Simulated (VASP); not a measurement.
# CsH (I-4m2) in VASP: single point with HSE06

Aim: the single point of CsH with HSE06.

All numbers are computed with VASP 6.6.1; they aren't measurements. Logs are shortened: lines on timing, memory, paths and dates and some standing lists are left out, and cuts for length are marked.

**1. The cell of the first run**

The structure is tetragonal, space group I-4m2 (No. 119). Conventional cell: a = 4.943 Å, b = 4.943 Å, c = 6.835 Å, α = 90.00°, β = 90.00°, γ = 90.00°. Cs (site symmetry -4m2) has 4 H at 3.00 Å within 4.0 Å. Within 4.0 Å of H (site symmetry -4m2) lie 4 Cs at 3.00 Å.

**2. Single point, HSE06 (uniaxial z strain -2.2%)**

The input, POSCAR:

```
CsH
1.0
    0.0000000000      3.4951746506      3.4175817734
    3.4951746506      0.0000000000      3.4175817734
    3.4951746506      3.4951746506      0.0000000000
Cs H
1 1
Direct
    0.0000000000      0.0000000000      0.0000000000
    0.2500000000      0.2500000000      0.2500000000
```

The input, INCAR.step1:

```
SYSTEM = CsH
PREC = Accurate
ENCUT = 400
EDIFF = 1E-5
ISMEAR = 0
SIGMA = 0.01
LREAL = .False.
LASPH = .True.
NELM = 120
ALGO = Normal
ISIF = 2
LWAVE = .True.
NBANDS = 12
GGA = PE
GGA_COMPAT = .False.
```

The input, INCAR.step2:

```
SYSTEM = CsH
PREC = Accurate
ENCUT = 400
EDIFF = 1E-6
ISMEAR = 0
SIGMA = 0.01
LREAL = .False.
LASPH = .True.
NELM = 120
ALGO = Normal
ISIF = 2
LWAVE = .False.
LCHARG = .True.
GGA = PE
LHFCALC = .True.
HFSCREEN = 0.2079
PRECFOCK = Normal
LELF = .True.
LVHAR = .True.
NBANDS = 12
ISTART = 1
GGA_COMPAT = .False.
```

The input, KPOINTS:

```
Automatic mesh
0
Gamma
  4 4 4
  0 0 0
```

Potentials or basis: VASP PAW PBE potentials, release 64 (Cs_sv, H).

Launch:

```
> cat potpaw_PBE.64/Cs_sv/POTCAR potpaw_PBE.64/H/POTCAR > POTCAR
> cp INCAR.step1 INCAR
> mpirun -np 1 vasp_std > vasp.out
> cp INCAR.step2 INCAR
> mpirun -np 1 vasp_std > vasp.out
```

OUTCAR:

```text
SYSTEM = CsH
   PREC = Accurate
   ENCUT = 400
   EDIFF = 1E-6
   ISMEAR = 0
   LREAL = .False.
   LASPH = .True.
   NELM = 120
   ISIF = 2
   GGA = PE
   LHFCALC = .True.
   HFSCREEN = 0.2079
   PRECFOCK = Normal
   ISTART = 1

 ion  position               nearest neighbor table
   1  0.000  0.000  0.000-
   2  0.250  0.250  0.250-

  LATTYP: Found a body centered tetragonal cell.
 ALAT       =     4.9429233937
 C/A-ratio  =     1.3828180213

  Lattice vectors:

 A1 = (   0.0000000000,  -3.4951746506,  -3.4175817734)
 A2 = (   0.0000000000,   3.4951746506,  -3.4175817734)
 A3 = (   3.4951746506,   0.0000000000,   3.4175817734)

Analysis of symmetry for initial positions (statically):
=====================================================================
 Subroutine PRICEL returns:
 Original cell was already a primitive cell.

 Routine SETGRP: Setting up the symmetry group for a
 body centered tetragonal supercell.

 Subroutine GETGRP returns: Found  8 space group operations
 (whereof  8 operations were pure point group operations)
 out of a pool of 16 trial point group operations.

The static configuration has the point symmetry D_2d.

Analysis of symmetry for dynamics (positions and initial velocities):
=====================================================================
 Subroutine PRICEL returns:
 Original cell was already a primitive cell.

 Routine SETGRP: Setting up the symmetry group for a
 body centered tetragonal supercell.

 Subroutine GETGRP returns: Found  8 space group operations
 (whereof  8 operations were pure point group operations)
 out of a pool of 16 trial point group operations.

The dynamic configuration has the point symmetry D_2d.

 Subroutine INISYM returns: Found  8 space group operations
 (whereof  8 operations are pure point group operations),
 and found     1 'primitive' translations

----------------------------------------------------------------------------------------

                                     Primitive cell

  volume of cell :      83.5000

  direct lattice vectors                    reciprocal lattice vectors
     0.000000000  3.495174651  3.417581773    -0.143054368  0.143054368  0.146302278
     3.495174651  0.000000000  3.417581773     0.143054368 -0.143054368  0.146302278
     3.495174651  3.495174651  0.000000000     0.143054368  0.143054368 -0.146302278

  length of vectors
     4.888364861  4.888364861  4.942923394     0.249666700  0.249666700  0.249666700

  position of ions in fractional coordinates (direct lattice)
     0.000000000  0.000000000  0.000000000
     0.250000000  0.250000000  0.250000000

  ion indices of the primitive-cell ions
   primitive index   ion index
                 1           1
                 2           2

----------------------------------------------------------------------------------------

 KPOINTS: Automatic mesh

Automatic generation of k-mesh.
 Grid dimensions read from file:
 generate k-points for:    4    4    4

 Generating k-lattice:

  Cartesian coordinates                     Fractional coordinates (reciprocal lattice)
    -0.035763592  0.035763592  0.036575570     0.250000000  0.000000000  0.000000000
     0.035763592 -0.035763592  0.036575570     0.000000000  0.250000000  0.000000000
     0.035763592  0.035763592 -0.036575570     0.000000000  0.000000000  0.250000000

  Length of vectors
     0.062416675  0.062416675  0.062416675

  Shift w.r.t. Gamma in fractional coordinates (k-lattice)
     0.000000000  0.000000000  0.000000000

 Subroutine IBZKPT returns following result:
 ===========================================

 Found     13 irreducible k-points:

 Following reciprocal coordinates:
            Coordinates               Weight
  0.000000  0.000000  0.000000      1.000000
  0.250000  0.000000  0.000000      8.000000
  0.500000  0.000000  0.000000      4.000000
  0.250000  0.250000  0.000000      2.000000
  0.500000  0.250000  0.000000      8.000000
 -0.250000  0.250000  0.000000      4.000000
  0.500000  0.500000  0.000000      1.000000
  0.250000  0.000000  0.250000      4.000000
  0.500000  0.000000  0.250000     16.000000
 -0.250000  0.000000  0.250000      8.000000
 -0.250000  0.500000  0.250000      4.000000
  0.500000  0.000000  0.500000      2.000000
 -0.250000  0.250000  0.500000      2.000000
   k-points           NKPTS =     13   k-points in BZ     NKDIM =     64   number of bands    NBANDS=     12
   number of dos      NEDOS =    301   number of ions     NIONS =      2
   total plane-waves  NPLWV =  32768
   dimension x,y,z NGX =    32 NGY =   32 NGZ =   32
   dimension x,y,z NGXF=    64 NGYF=   64 NGZF=   64
   ions per type =               1   1
   NGX,Y,Z   is equivalent  to a cutoff of  10.88, 10.88, 10.76 a.u.
   NGXF,Y,Z  is equivalent  to a cutoff of  21.77, 21.77, 21.53 a.u.
 SYSTEM =  CsH
   PREC   = accura    normal or accurate (medium, high low for compatibility)
   ISTART =      1    job   : 0-new  1-cont  2-samecut
   ICHARG =      0    charge: 1-file 2-atom 10-const
   ISPIN  =      1    spin polarized calculation?
   LNONCOLLINEAR =      F non collinear calculations
   LSORBIT =      F    spin-orbit coupling
   LASPH  =      T    aspherical Exc in radial PAW
   ENCUT  =  400.0 eV  29.40 Ry    5.42 a.u.   7.97  7.97  8.06*2*pi/ulx,y,z
   NELM   =    120;   NELMIN=  2; NELMDL=  0     # of ELM steps
   EDIFF  = 0.1E-05   stopping-criterion for ELM
   LREAL  =      F    real-space projection
   EDIFFG = 0.1E-04   stopping-criterion for IOM
   NSW    =      0    number of steps for IOM
   IBRION =     -1    ionic relax: 0-MD 1-quasi-New 2-CG
   NFREE  =      0    steps in history (QN), initial steepest desc. (CG)
   ISIF   =      2    stress and relaxation
   ISYM   =      3    0-nonsym 1-usesym 2-fastsym
   POTIM  = 0.5000    time-step for ionic-motion
   TEBEG  =    0.0;   TEEND  =   0.0 temperature during run
   PSTRESS=    0.0 pullay stress
   NELECT =      10.0000    total number of electrons
   NUPDOWN=      -1.0000    fix difference up-down
   EMIN   =  10.00;   EMAX   =-10.00  energy-range for DOS
   EFERMI =   0.00;   METHOD = LEGACY
   ISMEAR =     0;   SIGMA  =   0.01  broadening in eV -4-tet -1-fermi 0-gaus
   EFERMI_NEDOS =   21; number of points for ismear=-14 and -15
   IALGO  =     38    algorithm
   IMIX   =      1    mixing-type and parameters
     AMIX     =   0.40;   BMIX     =  1.00
     AMIX_MAG =   1.60;   BMIX_MAG =  1.00
  volume/ion in A,a.u.               =      41.75       281.74
  Fermi-wavevector in a.u.,A,eV,Ry     =   0.806949  1.524912  8.859655  0.651166
  Thomas-Fermi vector in A             =   1.915477
   LORBIT       =      0    0 simple, 1 ext, 2 COOP (PROOUT), +10 PAW based schemes
   GGA     = PE    functional components
   LHFCALC =     T    Hartree Fock is set to
   PRECFOCK=normal    Normal, Fast or Accurate (Low or Medium for compatibility)
   ENCUT4O =  -1.0   cutoff for four orbital integrals eV
   NKREDX  =     1    reduce k-point grid by
   NKREDY  =     1    reduce k-point grid by
   NKREDZ  =     1    reduce k-point grid by
   AEXX    =    0.2500 exact exchange contribution
   HFSCREEN=    0.2079 screening length (either q_TF or 0.3 A-1)
   HFSCREENC=   0.2079 screening length for correlation (either q_TF or 0.3 A-1)
   ENCUTFOCK=  -1.0 apply spherical cutoff to Coloumb kernel
   IVDW    =     0    specifies the selected vdW correction
   LEPSILON=     F    determine dielectric tensor
   LRPA    =     F    only Hartree local field effects (RPA)
 non-spin polarized calculation
 Gauss-broadening in eV      SIGMA  =   0.01
  energy-cutoff  :      400.00
  volume of cell :       83.50
 maximum number of plane-waves:      1540
  NGX = 24; NGY = 24; NGZ = 28

 number of electron      10.0000000 magnetization

 Free energy of the ion-electron system (eV)
  ---------------------------------------------------
  ext. energy  EPLUGINS =         0.00000000
  ---------------------------------------------------
  free energy    TOTEN  =        -5.07934215 eV

  energy without entropy =       -5.07934215  energy(sigma->0) =       -5.07934215

 E-fermi :  -1.4948     XC(G=0):  -5.1928

 val. band max:       -1.5917267170   @ k =  -0.2500   0.2500   0.5000
 cond. band min:       2.1617406127   @ k =   0.5000   0.0000   0.5000
 fundamental gap:      3.7534673297
 Fermi energy:        -1.4947800930

 k-point     1 :       0.0000    0.0000    0.0000
  band No.  band energies     occupation
      1     -24.1484      2.00000
      2      -9.8010      2.00000
      3      -9.7956      2.00000
      4      -9.7956      2.00000
      5      -2.6983      2.00000
      6       3.5815      0.00000
      7       4.5474      0.00000
      8       4.5474      0.00000
      9       4.6380      0.00000
     10       6.1994      0.00000
     11       6.3815      0.00000
     12       9.4332      0.00000

 k-point     2 :       0.2500    0.0000    0.0000
  band No.  band energies     occupation
      1     -24.1326      2.00000
      2     -10.0355      2.00000
      3      -9.8251      2.00000
      4      -9.8226      2.00000
      5      -2.2356      2.00000
      6       2.7051      0.00000
      7       4.7026      0.00000
      8       4.8147      0.00000
      9       5.9525      0.00000
     10       6.0907      0.00000
     11       6.1762      0.00000
     12       8.7170      0.00000

 k-point     3 :       0.5000    0.0000    0.0000
  band No.  band energies     occupation
      1     -24.1166      2.00000
      2     -10.2506      2.00000
      3      -9.8541      2.00000
      4      -9.8458      2.00000
      5      -1.8956      2.00000
      6       2.9764      0.00000
      7       4.4360      0.00000
      8       4.5708      0.00000
      9       5.8061      0.00000
     10       7.3638      0.00000
     11       7.4702      0.00000
     12       8.0298      0.00000
[... 121 lines left out ...]
 k-point    12 :       0.5000    0.0000    0.5000
  band No.  band energies     occupation
      1     -24.1071      2.00000
      2     -10.2456      2.00000
      3      -9.9463      2.00000
      4      -9.9235      2.00000
      5      -1.6257      2.00000
      6       2.1617      0.00000
      7       3.7149      0.00000
      8       7.1193      0.00000
      9       7.2221      0.00000
     10       7.4793      0.00000
     11       7.7239      0.00000
     12       7.8615      0.00000

 k-point    13 :      -0.2500    0.2500    0.5000
  band No.  band energies     occupation
      1     -24.1070      2.00000
      2     -10.1340      2.00000
      3     -10.0439      2.00000
      4      -9.9526      2.00000
      5      -1.5917      2.00000
      6       2.8924      0.00000
      7       3.6549      0.00000
      8       4.6880      0.00000
      9       7.5007      0.00000
     10       7.6637      0.00000
     11       7.7518      0.00000
     12       7.7772      0.00000

------------------------ aborting loop because EDIFF is reached ----------------------------------------

  FORCE on cell =-STRESS in cart. coord.  units (eV):
  Direction    XX          YY          ZZ          XY          YZ          ZX
  --------------------------------------------------------------------------------------
  -------------------------------------------------------------------------------------
  Total        0.0316530      0.0316530      0.0404244      0.0000000      0.0000000     -0.0000000
  in kB        0.6073488      0.6073488      0.7756533      0.0000000      0.0000000     -0.0000000
  external PRESSURE =       0.6634503 kB  Pullay stress =       0.0000000 kB

 VOLUME and BASIS-vectors are now :
 -----------------------------------------------------------------------------
  energy-cutoff  :      400.00
  volume of cell :       83.50
      direct lattice vectors                 reciprocal lattice vectors
     0.000000000  3.495174651  3.417581773    -0.143054368  0.143054368  0.146302278
     3.495174651  0.000000000  3.417581773     0.143054368 -0.143054368  0.146302278
     3.495174651  3.495174651  0.000000000     0.143054368  0.143054368 -0.146302278

 POSITION                                       TOTAL-FORCE (eV/Angst)
 -----------------------------------------------------------------------------------
      0.00000      0.00000      0.00000        -0.000000     -0.000000      0.000000
      1.74759      1.74759      1.70879         0.000000      0.000000     -0.000000
 -----------------------------------------------------------------------------------
    total drift:                                0.000001      0.000084     -0.000153

  FREE ENERGIE OF THE ION-ELECTRON SYSTEM (eV)
  ---------------------------------------------------
  free  energy   TOTEN  =        -5.0793421498 eV

  energy  without entropy=       -5.0793421498  energy(sigma->0) =       -5.07934215
```

It took 4.9 min on 1 thread of Intel Xeon 8481C, shared host; peak memory 0.28 GiB.

Results:

```
Free energy            : -5.0793 eV
Pressure               : 0.1 GPa
Band gap on the k mesh : 3.75 eV (least direct gap 3.79 eV)
```

Caveat: the cell differs from its parent crystal (uniaxial z strain -2.2%); the structure was generated, so it needn't be the stable form of CsH; the PAW data sets were made with another functional, which shifts forces and pressure a little; spin-orbit coupling is left out, which moves the levels of the heavy elements. A k mesh can miss the band edges.
